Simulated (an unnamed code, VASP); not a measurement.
**Two plane-wave programs on Sb**

Contents of INCAR:

```
PREC = Accurate ; ENCUT = 520
EDIFF = 1E-6 ; ISMEAR = -1
SIGMA = 0.1 ; LREAL = False
LASPH = True ; NELM = 100
ALGO = Normal ; ISIF = 2
LWAVE = False ; LCHARG = True
GGA = CA ; LELF = True
LVHAR = True ; NBANDS = 12
```

File KPOINTS:

```
Automatic mesh
0
Gamma
  9 9 9
```

The input POSCAR:

```
Sb
1.0
    0.0000000000      3.4115197309      3.4115197309
    3.4115197309      0.0000000000      3.4115197309
    3.4115197309      3.4115197309      0.0000000000
Sb
2
Direct
    0.1250000000      0.1250000000      0.1250000000
    0.8750000000      0.8750000000      0.8750000000
```

Input for the unnamed code:

```yaml
crystal:
  lattice:
    - [0.0, 3.4115197309, 3.4115197309]
    - [3.4115197309, 0.0, 3.4115197309]
    - [3.4115197309, 3.4115197309, 0.0]
  atoms:
    - { symbol: Sb, position: [0.125, 0.125, 0.125] }
    - { symbol: Sb, position: [0.875, 0.875, 0.875] }
hamiltonian:
  xc: lda
  pseudopotentials:
    kind: paw
    paw:
      Sb: "pseudopotentials/Sb.paw"
basis:
  ecutwfc: 420
  fft_grid_basis: typed
kpoints:
  mp_grid: { grid: [9, 9, 9], shift: [0, 0, 0] }
magnetization:
  spin_polarized: false
scf:
  occupations: { method: fermi_dirac, width: 0.1 }
  lower_state_search: "off"
output:
  stress: true
```

Alike in both runs: task single point; functional LDA; k mesh 9 × 9 × 9; occupations fermi-dirac, width 0.1 eV; no spin polarisation.

|  | VASP | unnamed code |
| --- | --- | --- |
| version | VASP 6.6.1 | unnamed code |
| potentials or method | VASP PAW LDA potentials, release 64 (Sb), cutoff 520 eV | plane waves (420 eV) with PAW, scalar-relativistic |
| valence electrons in the cell | 10 | 30 |

The unnamed code gave:

* pressure (GPa): -0.1

Q: What did VASP give for the same quantities?

A: Pressure (GPa): 0.1.

LDA's correlation is that of Perdew and Zunger in VASP and of Perdew and Wang (1992) in the unnamed code. VASP's potentials hold 10 valence electrons a cell and the unnamed code's 30, so a difference there can come from the potentials and not from the codes.

Spin-orbit coupling is off throughout.

Run times:

|  | unnamed code | VASP |
| --- | --- | --- |
| wall time | 1.3 s | not given |
| run on | 2 threads | 1 core |
| processor | Arm Neoverse V2 | Intel Xeon 8259CL |
| launch command | `dft run input.yaml --threads 2 --pin off --max-ram 5120MiB --backend cpu --events-out ev --progress --plain --runs-dir out` | `mpirun -np 1 vasp_std > vasp.out` |

Each run was timed once on a host shared with other jobs, which can slow it. A time includes anything else that the run computed. The unnamed code was a development build.
